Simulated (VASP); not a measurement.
# TlAu2Cl3 (P3m1) in VASP: single point with r2SCAN+rVV10

Aim: the single point of TlAu2Cl3 with r2SCAN+rVV10.

Program: VASP 6.6.1. These are calculated values, not measurements. Logs are shortened: lines on timing, memory, paths and dates and some standing lists are left out, and cuts for length are marked.

### 1 The cell of the first run

Symmetry: P3m1, No. 156, trigonal system. Conventional cell: a = 4.275 Å, b = 4.275 Å, c = 10.827 Å, α = 90.00°, β = 90.00°, γ = 120.00°. Within 3.8 Å of Tl (site symmetry 3m) lie 4 Cl at 2.92 to 3.38 Å. Within 3.3 Å of Au (site symmetry 3m) lie 4 Cl at 2.47 to 3.02 Å. Within 3.3 Å of Au (site symmetry 3m) lie 4 Cl at 2.47 to 3.01 Å. Within 3.3 Å of Cl (site symmetry 3m) lie 4 Au at 2.47 to 3.02 Å. Cl (site symmetry 3m) has 3 Tl at 2.92 Å and 1 Au at 3.01 Å and 3 Cl at 3.81 Å within 3.9 Å. Cl (site symmetry 3m) has 3 Au at 2.47 Å and 1 Tl at 3.38 Å within 3.4 Å.

### 2 Single point, r2SCAN+rVV10

Input file POSCAR:

```
TlAu2Cl3
1.0
    4.2745254128      0.0000000000      0.0000000000
   -2.1372627064      3.7018475966      0.0000000000
    0.0000000000      0.0000000000     10.8272324010
Tl Au Cl
1 2 3
Direct
    0.3333333333      0.6666666667      0.6840394098
    0.0000000000      0.0000000000      0.9936109482
    0.6666666667      0.3333333333      0.2629353562
    0.0000000000      0.0000000000      0.2724651020
    0.6666666667      0.3333333333      0.5405918150
    0.3333333333      0.6666666667      0.9963573688
```

Input file INCAR.step1:

```
SYSTEM = TlAu2Cl3
ALGO = Normal ; EDIFF = 1E-5
ENCUT = 550 ; GGA = PE
GGA_COMPAT = .False. ; ISMEAR = -1
LASPH = .True. ; LCHARG = .False.
LREAL = .False. ; LWAVE = .True.
NBANDS = 37 ; NELM = 120
PREC = Accurate ; SIGMA = 0.03
```

Input file INCAR.step2:

```
SYSTEM = TlAu2Cl3
ALGO = Normal ; BPARAM = 11.95
CPARAM = 0.0093 ; EDIFF = 1E-6
ENCUT = 550 ; GGA_COMPAT = .False.
ISIF = 2 ; ISMEAR = -1
ISTART = 1 ; IVDW_NL = 2
LASPH = .True. ; LCHARG = .False.
LMIXTAU = .True. ; LREAL = .False.
LUSE_VDW = .True. ; LWAVE = .False.
METAGGA = R2SCAN ; NBANDS = 37
NELM = 120 ; PREC = Accurate
SIGMA = 0.03
```

Input file KPOINTS:

```
k-points
0
Gamma
  6 6 2
  0 0 0
```

Potentials or basis: VASP PAW PBE potentials, release 64 (Tl_d, Au, Cl).

Launch:

```sh
cat potpaw_PBE.64/Tl_d/POTCAR potpaw_PBE.64/Au/POTCAR potpaw_PBE.64/Cl/POTCAR > POTCAR
cp INCAR.step1 INCAR
mpirun -np 1 vasp_std > vasp.out
cp INCAR.step2 INCAR
mpirun -np 1 vasp_std > vasp.out
```

OUTCAR:

```text
SYSTEM = TlAu2Cl3
   BPARAM = 11.95
   EDIFF = 1E-6
   ENCUT = 550
   ISIF = 2
   ISMEAR = -1
   ISTART = 1
   IVDW_NL = 2
   LASPH = .True.
   LREAL = .False.
   METAGGA = R2SCAN
   NELM = 120
   PREC = Accurate

 ion  position               nearest neighbor table
   1  0.333  0.667  0.684-   5 2.92   5 2.92   5 2.92   6 3.38
   2  0.000  0.000  0.994-   6 2.47   6 2.47   6 2.47   4 3.02
   3  0.667  0.333  0.263-   4 2.47   4 2.47   4 2.47   5 3.01
   4  0.000  0.000  0.272-   3 2.47   3 2.47   3 2.47   2 3.02
   5  0.667  0.333  0.541-   1 2.92   1 2.92   1 2.92   3 3.01
   6  0.333  0.667  0.996-   2 2.47   2 2.47   2 2.47   1 3.38

  LATTYP: Found a hexagonal cell.
 ALAT       =     4.2745254128
 C/A-ratio  =     2.5329671380

  Lattice vectors:

 A1 = (   4.2745254128,   0.0000000000,   0.0000000000)
 A2 = (  -2.1372627064,   3.7018475966,   0.0000000000)
 A3 = (   0.0000000000,   0.0000000000,  10.8272324010)

Analysis of symmetry for initial positions (statically):
=====================================================================
 Subroutine PRICEL returns:
 Original cell was already a primitive cell.

 Routine SETGRP: Setting up the symmetry group for a
 hexagonal supercell.

 Subroutine GETGRP returns: Found  6 space group operations
 (whereof  6 operations were pure point group operations)
 out of a pool of 24 trial point group operations.

The static configuration has the point symmetry C_3v.

Analysis of symmetry for dynamics (positions and initial velocities):
=====================================================================
 Subroutine PRICEL returns:
 Original cell was already a primitive cell.

 Routine SETGRP: Setting up the symmetry group for a
 hexagonal supercell.

 Subroutine GETGRP returns: Found  6 space group operations
 (whereof  6 operations were pure point group operations)
 out of a pool of 24 trial point group operations.

The dynamic configuration has the point symmetry C_3v.

 Subroutine INISYM returns: Found  6 space group operations
 (whereof  6 operations are pure point group operations),
 and found     1 'primitive' translations

----------------------------------------------------------------------------------------

                                     Primitive cell

  volume of cell :     171.3262

  direct lattice vectors                    reciprocal lattice vectors
     4.274525413  0.000000000  0.000000000     0.233944100  0.135067689  0.000000000
    -2.137262706  3.701847597  0.000000000     0.000000000  0.270135378  0.000000000
     0.000000000  0.000000000 10.827232401     0.000000000  0.000000000  0.092359706

  length of vectors
     4.274525413  4.274525413 10.827232401     0.270135378  0.270135378  0.092359706

  position of ions in fractional coordinates (direct lattice)
     0.333333333  0.666666667  0.684039410
     0.000000000  0.000000000  0.993610948
     0.666666667  0.333333333  0.262935356
     0.000000000  0.000000000  0.272465102
     0.666666667  0.333333333  0.540591815
     0.333333333  0.666666667  0.996357369

  ion indices of the primitive-cell ions
   primitive index   ion index
                 1           1
                 2           2
                 3           3
                 4           4
                 5           5
                 6           6

----------------------------------------------------------------------------------------

 KPOINTS: k-points

Automatic generation of k-mesh.
 Grid dimensions read from file:
 generate k-points for:    6    6    2

 Generating k-lattice:

  Cartesian coordinates                     Fractional coordinates (reciprocal lattice)
     0.038990683  0.022511282  0.000000000     0.166666667  0.000000000  0.000000000
     0.000000000  0.045022563  0.000000000     0.000000000  0.166666667  0.000000000
     0.000000000  0.000000000  0.046179853     0.000000000  0.000000000  0.500000000

  Length of vectors
     0.045022563  0.045022563  0.046179853

  Shift w.r.t. Gamma in fractional coordinates (k-lattice)
     0.000000000  0.000000000  0.000000000

 Subroutine IBZKPT returns following result:
 ===========================================

 Found     14 irreducible k-points:

 Following reciprocal coordinates:
            Coordinates               Weight
  0.000000  0.000000  0.000000      1.000000
  0.166667  0.000000  0.000000      6.000000
  0.333333  0.000000  0.000000      6.000000
  0.500000 -0.000000  0.000000      3.000000
  0.166667  0.166667  0.000000      6.000000
  0.333333  0.166667  0.000000     12.000000
  0.333333  0.333333  0.000000      2.000000
  0.000000  0.000000  0.500000      1.000000
  0.166667  0.000000  0.500000      6.000000
  0.333333  0.000000  0.500000      6.000000
  0.500000 -0.000000  0.500000      3.000000
  0.166667  0.166667  0.500000      6.000000
  0.333333  0.166667  0.500000     12.000000
  0.333333  0.333333  0.500000      2.000000
   k-points           NKPTS =     14   k-points in BZ     NKDIM =     14   number of bands    NBANDS=     37
   number of dos      NEDOS =    301   number of ions     NIONS =      6
   total plane-waves  NPLWV = 108864
   dimension x,y,z NGX =    36 NGY =   36 NGZ =   84
   dimension x,y,z NGXF=    72 NGYF=   72 NGZF=  168
   ions per type =               1   2   3
   NGX,Y,Z   is equivalent  to a cutoff of  14.00, 14.00, 12.90 a.u.
   NGXF,Y,Z  is equivalent  to a cutoff of  28.00, 28.00, 25.80 a.u.
 SYSTEM =  TlAu2Cl3
   PREC   = accura    normal or accurate (medium, high low for compatibility)
   ISTART =      1    job   : 0-new  1-cont  2-samecut
   ICHARG =      0    charge: 1-file 2-atom 10-const
   ISPIN  =      1    spin polarized calculation?
   LNONCOLLINEAR =      F non collinear calculations
   LSORBIT =      F    spin-orbit coupling
   LASPH  =      T    aspherical Exc in radial PAW
   ENCUT  =  550.0 eV  40.42 Ry    6.36 a.u.   8.17  8.17 20.70*2*pi/ulx,y,z
   NELM   =    120;   NELMIN=  2; NELMDL=  0     # of ELM steps
   EDIFF  = 0.1E-05   stopping-criterion for ELM
   LREAL  =      F    real-space projection
   EDIFFG = 0.1E-04   stopping-criterion for IOM
   NSW    =      0    number of steps for IOM
   IBRION =     -1    ionic relax: 0-MD 1-quasi-New 2-CG
   NFREE  =      0    steps in history (QN), initial steepest desc. (CG)
   ISIF   =      2    stress and relaxation
   ISYM   =      2    0-nonsym 1-usesym 2-fastsym
   POTIM  = 0.5000    time-step for ionic-motion
   TEBEG  =    0.0;   TEEND  =   0.0 temperature during run
   PSTRESS=    0.0 pullay stress
   NELECT =      56.0000    total number of electrons
   NUPDOWN=      -1.0000    fix difference up-down
   EMIN   =  10.00;   EMAX   =-10.00  energy-range for DOS
   EFERMI =   0.00;   METHOD = LEGACY
   ISMEAR =    -1;   SIGMA  =   0.03  broadening in eV -4-tet -1-fermi 0-gaus
   EFERMI_NEDOS =   21; number of points for ismear=-14 and -15
   IALGO  =     38    algorithm
   IMIX   =      4    mixing-type and parameters
     AMIX     =   0.40;   BMIX     =  1.00
     AMIX_MAG =   1.60;   BMIX_MAG =  1.00
  volume/ion in A,a.u.               =      28.55       192.69
  Fermi-wavevector in a.u.,A,eV,Ry     =   1.127707  2.131057 17.302837  1.271723
  Thomas-Fermi vector in A             =   2.264394
   LORBIT       =      0    0 simple, 1 ext, 2 COOP (PROOUT), +10 PAW based schemes
   METAGGA = R2SCAN    functional components
   LHFCALC =     F    Hartree Fock is set to
   AEXX    =    0.0000 exact exchange contribution
   IVDW_NL    =     2    kernel type
   BPARAM     =11.9500
   IVDW    =     0    specifies the selected vdW correction
   LEPSILON=     F    determine dielectric tensor
   LRPA    =     F    only Hartree local field effects (RPA)
 non-spin polarized calculation
  energy-cutoff  :      550.00
  volume of cell :      171.33
 maximum number of plane-waves:      5046
 NGX is ok and might be reduce to    36

 number of electron      55.9999995 magnetization

 Free energy of the ion-electron system (eV)
  ---------------------------------------------------
  ext. energy  EPLUGINS =         0.00000000
  ---------------------------------------------------
  free energy    TOTEN  =      -172.61718517 eV

  energy without entropy =     -172.61437898  energy(sigma->0) =     -172.61578208

 E-fermi :   2.5993     XC(G=0):  -9.2820

 val. band max:        2.5905021392   @ k =   0.0000   0.0000   0.0000
 cond. band min:       3.4544253858   @ k =   0.1667   0.0000   0.5000
 fundamental gap:      0.8639232466
 Fermi energy:         2.5992791684

 k-point     1 :       0.0000    0.0000    0.0000
  band No.  band energies     occupation
      1     -14.6262      2.00000
      2     -14.2282      2.00000
      3     -12.8246      2.00000
      4      -8.5449      2.00000
      5      -8.5449      2.00000
      6      -8.4945      2.00000
[... 29 lines left out ...]
     36       9.5845      0.00000
     37      10.3017      0.00000

 k-point     2 :       0.1667    0.0000    0.0000
  band No.  band energies     occupation
      1     -14.5697      2.00000
      2     -14.1815      2.00000
      3     -12.7983      2.00000
      4      -8.5319      2.00000
      5      -8.5239      2.00000
      6      -8.4791      2.00000
[... 29 lines left out ...]
     36       9.6054      0.00000
     37      10.2527      0.00000

 k-point     3 :       0.3333    0.0000    0.0000
  band No.  band energies     occupation
      1     -14.4540      2.00000
      2     -14.0864      2.00000
      3     -12.7460      2.00000
      4      -8.5255      2.00000
      5      -8.4922      2.00000
      6      -8.4485      2.00000
[... 29 lines left out ...]
     36       9.1923      0.00000
     37       9.9276      0.00000
[... 361 lines left out ...]
 k-point    13 :       0.3333    0.1667    0.5000
  band No.  band energies     occupation
      1     -14.3954      2.00000
      2     -14.0380      2.00000
      3     -12.7201      2.00000
      4      -8.5092      2.00000
      5      -8.5005      2.00000
      6      -8.4532      2.00000
[... 29 lines left out ...]
     36       9.6081      0.00000
     37      10.1088      0.00000

 k-point    14 :       0.3333    0.3333    0.5000
  band No.  band energies     occupation
      1     -14.3663      2.00000
      2     -14.0135      2.00000
      3     -12.7073      2.00000
      4      -8.5116      2.00000
      5      -8.4725      2.00000
      6      -8.4724      2.00000
[... 29 lines left out ...]
     36      10.0539      0.00000
     37      10.4467      0.00000

------------------------ aborting loop because EDIFF is reached ----------------------------------------

  FORCE on cell =-STRESS in cart. coord.  units (eV):
  Direction    XX          YY          ZZ          XY          YZ          ZX
  --------------------------------------------------------------------------------------
  -------------------------------------------------------------------------------------
  Total        0.0634020      0.0634020      0.1025658      0.0000000      0.0000000      0.0000000
  in kB        0.5929108      0.5929108      0.9591564      0.0000000      0.0000000      0.0000000
  external PRESSURE =       0.7149927 kB  Pullay stress =       0.0000000 kB

 VOLUME and BASIS-vectors are now :
 -----------------------------------------------------------------------------
  energy-cutoff  :      550.00
  volume of cell :      171.33
      direct lattice vectors                 reciprocal lattice vectors
     4.274525413  0.000000000  0.000000000     0.233944100  0.135067689  0.000000000
    -2.137262706  3.701847597  0.000000000     0.000000000  0.270135378  0.000000000
     0.000000000  0.000000000 10.827232401     0.000000000  0.000000000  0.092359706

 POSITION                                       TOTAL-FORCE (eV/Angst)
 -----------------------------------------------------------------------------------
     -0.00000      2.46790      7.40625        -0.000000      0.000000      0.012118
      0.00000      0.00000     10.75806         0.000000      0.000000     -0.014013
      2.13726      1.23395      2.84686         0.000000      0.000000     -0.001902
      0.00000      0.00000      2.95004         0.000000      0.000000      0.016294
      2.13726      1.23395      5.85311         0.000000     -0.000000     -0.009741
     -0.00000      2.46790     10.78779        -0.000000      0.000000     -0.002757
 -----------------------------------------------------------------------------------
    total drift:                                0.000000     -0.000000     -0.000069

  FREE ENERGIE OF THE ION-ELECTRON SYSTEM (eV)
  ---------------------------------------------------
  free  energy   TOTEN  =      -172.6171851694 eV

  energy  without entropy=     -172.6143789823  energy(sigma->0) =     -172.61578208
```

It took 11 min on 1 thread of Intel Xeon 8481C, shared host; peak memory 0.8 GiB.

What came out:

| Property | Result |
| --- | --- |
| Free energy | -172.6172 eV |
| Pressure | 0.1 GPa |
| Largest force | 0.016 eV/Å |
| Band gap on the k mesh | zero (filled and empty bands touch) |

Forces on the atoms (eV/Å):
```
Tl   0.000  0.000  0.012
Au   0.000  0.000 -0.014
Au   0.000  0.000 -0.002
Cl   0.000  0.000  0.016
Cl   0.000  0.000 -0.010
Cl   0.000  0.000 -0.003
```

Levels at points of the mesh, in eV from the Fermi level:
```csv
k point,band 24,band 25,band 26,band 27,band 28,band 29,band 30,band 31,band 32,band 33
"(0.00, 0.00, 0.00)",-1.60,-0.37,-0.37,-0.01,-0.01,-0.01,1.02,3.11,5.75,5.75
"(0.50, 0.00, 0.00)",-2.13,-1.79,-1.74,-1.55,-1.40,1.91,2.81,3.14,4.53,5.21
"(0.00, 0.00, 0.50)",-1.62,-0.37,-0.37,-0.23,-0.01,-0.01,1.13,3.23,5.76,5.76
"(0.50, 0.00, 0.50)",-2.12,-2.00,-1.74,-1.52,-1.41,1.98,2.79,3.13,4.52,5.21
```

Caveat: the PAW data sets were made with another functional, which shifts forces and pressure a little; spin-orbit coupling is left out, which moves the levels of the heavy elements.

The gap in the log of VASP goes by the Fermi energy; the results here count the filled bands.